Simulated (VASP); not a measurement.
# HgTe (I-4m2) in VASP: further runs

HgTe is run at these levels: PBE; tasks: single point.

All numbers are computed with VASP 6.6.1; they aren't measurements. Logs are shortened: lines on timing, memory, paths and dates and some standing lists are left out, and cuts for length are marked.

## 1. The cell of the first run

It takes space group I-4m2 (No. 119, tetragonal). Conventional cell: a = 4.584 Å, b = 4.584 Å, c = 6.650 Å, α = 90.00°, β = 90.00°, γ = 90.00°. Within 3.7 Å of Hg (site symmetry -4m2) lie 4 Te at 2.83 Å. Within 3.7 Å of Te (site symmetry -4m2) lie 4 Hg at 2.83 Å.

## 2. Single point, PBE (strain -0.025 along x and y, +0.000 along z)

File INCAR:

```
SYSTEM = HgTe
ALGO = Fast
EDIFF = 1E-6
ENCUT = 520
GGA = PE
ISIF = 2
ISMEAR = 0
LASPH = .True.
LCHARG = .True.
LELF = .True.
LREAL = .False.
LVHAR = .True.
LWAVE = .False.
NBANDS = 16
NELM = 100
PREC = Accurate
SIGMA = 0.15
```

File KPOINTS:

```
k-points
0
Gamma
  16 16 16
  0 0 0
```

File POSCAR:

```
HgTe
1.0
    0.0000000000      3.2416781247      3.3247980766
    3.2416781247      0.0000000000      3.3247980766
    3.2416781247      3.2416781247      0.0000000000
Hg Te
1 1
Direct
    0.0000000000      0.0000000000      0.0000000000
    0.7500000000      0.7500000000      0.7500000000
```

Potentials or basis: VASP PAW PBE potentials, release 64 (Hg, Te).

Launch:

```bash
> cat potpaw_PBE.64/Hg/POTCAR potpaw_PBE.64/Te/POTCAR > POTCAR
> mpirun -np 1 vasp_std > vasp.out
```

OUTCAR:

```text
SYSTEM = HgTe
   EDIFF = 1E-6
   ENCUT = 520
   GGA = PE
   ISIF = 2
   ISMEAR = 0
   LASPH = .True.
   LREAL = .False.
   NELM = 100
   PREC = Accurate

 ion  position               nearest neighbor table
   1  0.000  0.000  0.000-   2 2.83   2 2.83   2 2.83   2 2.83
   2  0.750  0.750  0.750-   1 2.83   1 2.83   1 2.83   1 2.83

  LATTYP: Found a body centered tetragonal cell.
 ALAT       =     4.5844251688
 C/A-ratio  =     1.4504754486

  Lattice vectors:

 A1 = (  -3.2416781247,   0.0000000000,   3.3247980766)
 A2 = (   3.2416781247,   0.0000000000,   3.3247980766)
 A3 = (   0.0000000000,   3.2416781247,  -3.3247980766)

Analysis of symmetry for initial positions (statically):
=====================================================================
 Subroutine PRICEL returns:
 Original cell was already a primitive cell.

 Routine SETGRP: Setting up the symmetry group for a
 body centered tetragonal supercell.

 Subroutine GETGRP returns: Found  8 space group operations
 (whereof  8 operations were pure point group operations)
 out of a pool of 16 trial point group operations.

The static configuration has the point symmetry D_2d.

Analysis of symmetry for dynamics (positions and initial velocities):
=====================================================================
 Subroutine PRICEL returns:
 Original cell was already a primitive cell.

 Routine SETGRP: Setting up the symmetry group for a
 body centered tetragonal supercell.

 Subroutine GETGRP returns: Found  8 space group operations
 (whereof  8 operations were pure point group operations)
 out of a pool of 16 trial point group operations.

The dynamic configuration has the point symmetry D_2d.

 Subroutine INISYM returns: Found  8 space group operations
 (whereof  8 operations are pure point group operations),
 and found     1 'primitive' translations

----------------------------------------------------------------------------------------

                                     Primitive cell

  volume of cell :      69.8771

  direct lattice vectors                    reciprocal lattice vectors
     0.000000000  3.241678125  3.324798077    -0.154241100  0.154241100  0.150385073
     3.241678125  0.000000000  3.324798077     0.154241100 -0.154241100  0.150385073
     3.241678125  3.241678125  0.000000000     0.154241100  0.154241100 -0.150385073

  length of vectors
     4.643571827  4.643571827  4.584425169     0.264945851  0.264945851  0.264945851

  position of ions in fractional coordinates (direct lattice)
     0.000000000  0.000000000  0.000000000
     0.750000000  0.750000000  0.750000000

  ion indices of the primitive-cell ions
   primitive index   ion index
                 1           1
                 2           2

----------------------------------------------------------------------------------------

 KPOINTS: k-points

Automatic generation of k-mesh.
 Grid dimensions read from file:
 generate k-points for:   16   16   16

 Generating k-lattice:

  Cartesian coordinates                     Fractional coordinates (reciprocal lattice)
    -0.009640069  0.009640069  0.009399067     0.062500000  0.000000000  0.000000000
     0.009640069 -0.009640069  0.009399067     0.000000000  0.062500000  0.000000000
     0.009640069  0.009640069 -0.009399067     0.000000000  0.000000000  0.062500000

  Length of vectors
     0.016559116  0.016559116  0.016559116

  Shift w.r.t. Gamma in fractional coordinates (k-lattice)
     0.000000000  0.000000000  0.000000000

 Subroutine IBZKPT returns following result:
 ===========================================

 Found    349 irreducible k-points:

 Following reciprocal coordinates:
            Coordinates               Weight
  0.000000  0.000000  0.000000      1.000000
  0.062500  0.000000  0.000000      8.000000
  0.125000  0.000000  0.000000      8.000000
  0.187500 -0.000000  0.000000      8.000000
  0.250000  0.000000  0.000000      8.000000
  0.312500  0.000000  0.000000      8.000000
[... 16 lines left out ...]
 -0.125000  0.062500  0.000000      8.000000
 -0.062500  0.062500  0.000000      4.000000
 [... further k-points ...]
   k-points           NKPTS =    349   k-points in BZ     NKDIM =    349   number of bands    NBANDS=     16
   number of dos      NEDOS =    301   number of ions     NIONS =      2
   total plane-waves  NPLWV =  46656
   dimension x,y,z NGX =    36 NGY =   36 NGZ =   36
   dimension x,y,z NGXF=    72 NGYF=   72 NGZF=   72
   ions per type =               1   1
   NGX,Y,Z   is equivalent  to a cutoff of  12.89, 12.89, 13.05 a.u.
   NGXF,Y,Z  is equivalent  to a cutoff of  25.78, 25.78, 26.11 a.u.
 SYSTEM =  HgTe
   PREC   = accura    normal or accurate (medium, high low for compatibility)
   ISTART =      0    job   : 0-new  1-cont  2-samecut
   ICHARG =      2    charge: 1-file 2-atom 10-const
   ISPIN  =      1    spin polarized calculation?
   LNONCOLLINEAR =      F non collinear calculations
   LSORBIT =      F    spin-orbit coupling
   LASPH  =      T    aspherical Exc in radial PAW
   ENCUT  =  520.0 eV  38.22 Ry    6.18 a.u.   8.63  8.63  8.52*2*pi/ulx,y,z
   NELM   =    100;   NELMIN=  2; NELMDL= -5     # of ELM steps
   EDIFF  = 0.1E-05   stopping-criterion for ELM
   LREAL  =      F    real-space projection
   EDIFFG = 0.1E-04   stopping-criterion for IOM
   NSW    =      0    number of steps for IOM
   IBRION =     -1    ionic relax: 0-MD 1-quasi-New 2-CG
   NFREE  =      0    steps in history (QN), initial steepest desc. (CG)
   ISIF   =      2    stress and relaxation
   ISYM   =      2    0-nonsym 1-usesym 2-fastsym
   POTIM  = 0.5000    time-step for ionic-motion
   TEBEG  =    0.0;   TEEND  =   0.0 temperature during run
   PSTRESS=    0.0 pullay stress
   NELECT =      18.0000    total number of electrons
   NUPDOWN=      -1.0000    fix difference up-down
   EMIN   =  10.00;   EMAX   =-10.00  energy-range for DOS
   EFERMI =   0.00;   METHOD = LEGACY
   ISMEAR =     0;   SIGMA  =   0.15  broadening in eV -4-tet -1-fermi 0-gaus
   EFERMI_NEDOS =   21; number of points for ismear=-14 and -15
   IALGO  =     68    algorithm
   IMIX   =      4    mixing-type and parameters
     AMIX     =   0.40;   BMIX     =  1.00
     AMIX_MAG =   1.60;   BMIX_MAG =  1.00
  volume/ion in A,a.u.               =      34.94       235.78
  Fermi-wavevector in a.u.,A,eV,Ry     =   1.041647  1.968428 14.762714  1.085029
  Thomas-Fermi vector in A             =   2.176277
   LORBIT       =      0    0 simple, 1 ext, 2 COOP (PROOUT), +10 PAW based schemes
   GGA     = PE    functional components
   LHFCALC =     F    Hartree Fock is set to
   AEXX    =    0.0000 exact exchange contribution
   IVDW    =     0    specifies the selected vdW correction
   LEPSILON=     F    determine dielectric tensor
   LRPA    =     F    only Hartree local field effects (RPA)
 non-spin polarized calculation
 RMM-DIIS sequential band-by-band and
 Gauss-broadening in eV      SIGMA  =   0.15
  energy-cutoff  :      520.00
  volume of cell :       69.88
 maximum number of plane-waves:      1907
   NGX = 17   NGY = 17   NGZ = 17

 number of electron      18.0000003 magnetization

 Free energy of the ion-electron system (eV)
  ---------------------------------------------------
  ext. energy  EPLUGINS =         0.00000000
  ---------------------------------------------------
  free energy    TOTEN  =        -3.62714999 eV

  energy without entropy =       -3.62688106  energy(sigma->0) =       -3.62701553

 E-fermi :   2.8783     XC(G=0):  -8.5883

 val. band max:        2.7666470483   @ k =   0.0000   0.0000   0.0000
 cond. band min:       3.0164151743   @ k =   0.0625   0.0000   0.0000
 fundamental gap:      0.2497681260
 Fermi energy:         2.8782681245

 k-point     1 :       0.0000    0.0000    0.0000
  band No.  band energies     occupation
      1      -9.0059      2.00000
      2      -4.4220      2.00000
      3      -4.4159      2.00000
      4      -4.4159      2.00000
      5      -3.9373      2.00000
      6      -3.9216      2.00000
[... 8 lines left out ...]
     15      12.0644      0.00000
     16      12.4375      0.00000

 k-point     2 :       0.0625    0.0000    0.0000
  band No.  band energies     occupation
      1      -8.9875      2.00000
      2      -4.4168      2.00000
      3      -4.4106      2.00000
      4      -4.4092      2.00000
      5      -3.9376      2.00000
      6      -3.9224      2.00000
[... 8 lines left out ...]
     15      11.7155      0.00000
     16      12.0055      0.00000

 k-point     3 :       0.1250    0.0000    0.0000
  band No.  band energies     occupation
      1      -8.9342      2.00000
      2      -4.4020      2.00000
      3      -4.3958      2.00000
      4      -4.3869      2.00000
      5      -3.9382      2.00000
      6      -3.9243      2.00000
[... 8 lines left out ...]
     15      11.3620      0.00000
     16      11.5885      0.00000

 k-point     4 :       0.1875   -0.0000    0.0000
  band No.  band energies     occupation
      1      -8.8525      2.00000
      2      -4.3808      2.00000
      3      -4.3743      2.00000
      4      -4.3413      2.00000
      5      -3.9375      2.00000
      6      -3.9260      2.00000
[... 8 lines left out ...]
     15      11.1976      0.00000
     16      11.3350      0.00000
[... 324 lines left out ...]
 k-point    22 :      -0.1875    0.0625    0.0000
  band No.  band energies     occupation
      1      -8.8056      2.00000
      2      -4.3674      2.00000
      3      -4.3652      2.00000
      4      -4.3120      2.00000
      5      -3.9344      2.00000
      6      -3.9267      2.00000
[... 8 lines left out ...]
     15      10.9674      0.00000
     16      11.5006      0.00000

 k-point    23 :      -0.1250    0.0625    0.0000
  band No.  band energies     occupation
      1      -8.8937      2.00000
      2      -4.3894      2.00000
      3      -4.3893      2.00000
      4      -4.3661      2.00000
      5      -3.9315      2.00000
      6      -3.9312      2.00000
[... 8 lines left out ...]
     15      11.1533      0.00000
     16      11.4850      0.00000

 k-point    24 :      -0.0625    0.0625    0.0000
  band No.  band energies     occupation
      1      -8.9569      2.00000
      2      -4.4075      2.00000
      3      -4.4047      2.00000
      4      -4.3961      2.00000
      5      -3.9346      2.00000
      6      -3.9266      2.00000
[... 8 lines left out ...]
     15      11.5150      0.00000
     16      11.7310      0.00000

 [... further k-points ...]
[... 5 lines left out ...]
  --------------------------------------------------------------------------------------
  -------------------------------------------------------------------------------------
  Total        0.9379655      0.9379655      0.7802059      0.0000000      0.0000000      0.0000000
  in kB       21.5061364     21.5061364     17.8889463      0.0000000      0.0000000      0.0000000
  external PRESSURE =      20.3004064 kB  Pullay stress =       0.0000000 kB

 VOLUME and BASIS-vectors are now :
 -----------------------------------------------------------------------------
  energy-cutoff  :      520.00
  volume of cell :       69.88
      direct lattice vectors                 reciprocal lattice vectors
     0.000000000  3.241678125  3.324798077    -0.154241100  0.154241100  0.150385073
     3.241678125  0.000000000  3.324798077     0.154241100 -0.154241100  0.150385073
     3.241678125  3.241678125  0.000000000     0.154241100  0.154241100 -0.150385073

 POSITION                                       TOTAL-FORCE (eV/Angst)
 -----------------------------------------------------------------------------------
      0.00000      0.00000      0.00000        -0.000000     -0.000000      0.000000
      4.86252      4.86252      4.98720         0.000000      0.000000     -0.000000
 -----------------------------------------------------------------------------------
    total drift:                                0.000000      0.000000     -0.000000

  FREE ENERGIE OF THE ION-ELECTRON SYSTEM (eV)
  ---------------------------------------------------
  free  energy   TOTEN  =        -3.6271499948 eV

  energy  without entropy=       -3.6268810605  energy(sigma->0) =       -3.62701553
```

It took 10 min on 1 thread of Oxide Virtual Turin-like, shared host; peak memory 0.49 GiB.

What came out:

| Quantity | Value |
| --- | --- |
| Free energy | -3.6271 eV |
| Pressure | 2.0 GPa |
| Band gap on the k mesh | zero (filled and empty bands touch) |

Stress tensor (GPa, compression positive):
```
2.15 0.00 0.00
0.00 2.15 0.00
0.00 0.00 1.79
```

Caveat: the cell differs from its parent crystal (strain -0.025 along x and y, +0.000 along z); semilocal functionals underestimate gaps, and a narrow one can read as zero; spin-orbit coupling is left out, which moves the levels of the heavy elements.

## 3. Single point, PBE (strain +0.000 along x and y, -0.025 along z)

File INCAR:

```
SYSTEM = HgTe
PREC = Accurate ; ENCUT = 520
EDIFF = 1E-6 ; ISMEAR = 0
SIGMA = 0.15 ; LREAL = .FALSE.
LASPH = .TRUE. ; NELM = 80
ALGO = Fast ; ISIF = 2
LWAVE = .FALSE. ; LCHARG = .TRUE.
GGA = PE ; LELF = .TRUE.
LVHAR = .TRUE. ; NBANDS = 16
```

File KPOINTS:

```
Automatic mesh
0
G
  16 16 16
  0 0 0
```

File POSCAR:

```
HgTe
1.0
    0.0000000000      3.3247980766      3.2416781247
    3.3247980766      0.0000000000      3.2416781247
    3.3247980766      3.3247980766      0.0000000000
Hg Te
1 1
Direct
    0.0000000000      0.0000000000      0.0000000000
    0.7500000000      0.7500000000      0.7500000000
```

Potentials or basis: VASP PAW PBE potentials, release 64 (Hg, Te).

Launch:

```bash
> cat potpaw_PBE.64/Hg/POTCAR potpaw_PBE.64/Te/POTCAR > POTCAR
> mpirun -np 1 vasp_std > vasp.out
```

OUTCAR:

```text
SYSTEM = HgTe
   PREC = Accurate
   ENCUT = 520
   EDIFF = 1E-6
   ISMEAR = 0
   LREAL = .FALSE.
   LASPH = .TRUE.
   NELM = 80
   ISIF = 2
   GGA = PE

 ion  position               nearest neighbor table
   1  0.000  0.000  0.000-   2 2.86   2 2.86   2 2.86   2 2.86
   2  0.750  0.750  0.750-   1 2.86   1 2.86   1 2.86   1 2.86

  LATTYP: Found a body centered tetragonal cell.
 ALAT       =     4.7019745321
 C/A-ratio  =     1.3788582233

  Lattice vectors:

 A1 = (   0.0000000000,  -3.3247980766,  -3.2416781247)
[... 627 lines left out ...]
      4      -4.5144      2.00000
      5      -4.0871      2.00000
      6      -4.0688      2.00000
[... 8 lines left out ...]
     15      11.0365      0.00000
     16      11.3715      0.00000

 [... further k-points ...]
[... 5 lines left out ...]
  --------------------------------------------------------------------------------------
  -------------------------------------------------------------------------------------
  Total        0.3813270      0.3813270      0.5358793      0.0000000      0.0000000     -0.0000000
  in kB        8.5246723      8.5246723     11.9797333      0.0000000      0.0000000     -0.0000000
  external PRESSURE =       9.6763593 kB  Pullay stress =       0.0000000 kB

 VOLUME and BASIS-vectors are now :
 -----------------------------------------------------------------------------
  energy-cutoff  :      520.00
  volume of cell :       71.67
      direct lattice vectors                 reciprocal lattice vectors
     0.000000000  3.324798077  3.241678125    -0.150385073  0.150385073  0.154241100
     3.324798077  0.000000000  3.241678125     0.150385073 -0.150385073  0.154241100
     3.324798077  3.324798077  0.000000000     0.150385073  0.150385073 -0.154241100

 POSITION                                       TOTAL-FORCE (eV/Angst)
 -----------------------------------------------------------------------------------
      0.00000      0.00000      0.00000        -0.000000     -0.000000     -0.000000
      4.98720      4.98720      4.86252         0.000000      0.000000      0.000000
 -----------------------------------------------------------------------------------
    total drift:                               -0.000000     -0.000000      0.000000

  FREE ENERGIE OF THE ION-ELECTRON SYSTEM (eV)
  ---------------------------------------------------
  free  energy   TOTEN  =        -3.6444383985 eV

  energy  without entropy=       -3.6441262329  energy(sigma->0) =       -3.64428232
```

stdout:

```text
POSCAR found type information on POSCAR HgTe
 POSCAR found :  2 types and       2 ions
 scaLAPACK will be used
 LDA part: xc-table for (Slater+PW92), standard interpolation
 POSCAR, INCAR and KPOINTS ok, starting setup
 FFT: planning ... GRIDC
 FFT: planning ... GRID_SOFT
 FFT: planning ... GRID
 WAVECAR not read
 entering main loop
```

Run time: 12 min. Hardware: 1 thread of Oxide Virtual Turin-like, shared host; peak memory 0.51 GiB.

What came out:

- Free energy: -3.6444 eV
- Pressure: 1.0 GPa
- Band gap on the k mesh: 0.07 eV (least direct gap 0.08 eV)

Stress tensor (GPa, compression positive):
```
0.85 0.00 0.00
0.00 0.85 0.00
0.00 0.00 1.20
```

Levels at points of the mesh, in eV from the valence-band top:
```tsv
k point	band 5	band 6	band 7	band 8	band 9	band 10	band 11	band 12	band 13	band 14
(0.00, 0.00, 0.00)	-6.55	-6.54	-0.85	-0.01	-0.01	0.07	4.35	4.36	4.36	6.52
(0.50, 0.00, 0.00)	-6.52	-6.28	-5.09	-0.91	-0.80	0.72	5.04	5.17	6.86	7.80
(0.50, 0.50, 0.00)	-6.49	-6.13	-5.02	-2.07	-2.07	1.82	2.60	8.13	8.64	8.64
(0.50, 0.00, 0.50)	-6.49	-6.17	-5.13	-2.00	-1.95	1.99	2.70	7.97	8.56	8.68
```

Caveat: the cell differs from its parent crystal (strain +0.000 along x and y, -0.025 along z); the smearing spreads over this small gap; spin-orbit coupling is left out, which moves the levels of the heavy elements. A k mesh can miss the band edges.

The gap in the log of VASP goes by the Fermi energy; the results here count the filled bands.